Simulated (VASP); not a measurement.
A run of VASP 6.6.1 is set up as follows.

Contents of INCAR:

```
  PREC = Accurate
  ENCUT = 600
  EDIFF = 1E-7
  ISMEAR = 0
  SIGMA = 0.1
  LREAL = F
  LASPH = T
  NELM = 120
  ALGO = Normal
  ISIF = 4
  LWAVE = F
  LCHARG = F
  GGA = PE
  IBRION = 2
  NSW = 50
  EDIFFG = -0.01
  GGA_COMPAT = F
  NELMIN = 4
```

Contents of KPOINTS:

```
Automatic mesh
0
Gamma
  12 12 4
```

File POSCAR:

```
NaTa3O2
1.0
    3.0705572013      0.0000000000      0.0000000000
   -1.5352786007      2.6591805401      0.0000000000
    0.0000000000      0.0000000000     10.5912271385
Na Ta O
1 3 2
Direct
    0.0000000000      0.0000000000      0.5000000000
    0.0000000000      0.0000000000      0.0000000000
    0.6666666667      0.3333333333      0.7751970473
    0.3333333333      0.6666666667      0.2248029527
    0.6666666667      0.3333333333      0.3470807028
    0.3333333333      0.6666666667      0.6529192972
```

Potentials or basis: VASP PAW PBE potentials, release 64 (Na_pv, Ta_pv, O).

Launch:

```console
$ cat potpaw_PBE.64/Na_pv/POTCAR potpaw_PBE.64/Ta_pv/POTCAR potpaw_PBE.64/O/POTCAR > POTCAR
$ mpirun -np 1 vasp_std > vasp.out
```

Task: What does it give for the band gap on the k mesh?

Result: Zero (bands 26 and 27 overlap by 0.20 eV).

The path:
| step | energy change (eV) | largest force (eV/Å) | pressure (GPa) | volume (Å³) |
| --- | --- | --- | --- | --- |
| 1 | 0.0000 | 0.2678 | -5.38 | 86.48 |
| 2 | -0.0040 | 0.1867 | -4.89 | 86.48 |
| 3 | -0.0041 | 0.2167 | -4.82 | 86.48 |
| 4 | -0.0075 | 0.1227 | -4.57 | 86.48 |
| 5 | -0.0092 | 0.0267 | -4.16 | 86.48 |
| 6 | -0.0092 | 0.0034 | -4.22 | 86.48 |

Caveat: spin-orbit coupling is left out, which moves the levels of the heavy elements.

Time and hardware: the PBE cell relaxation behind this (6 atoms in its input) took 24 min (wall time) on one MPI rank of virtual AMD Turin. The host was shared, so the time is rough.
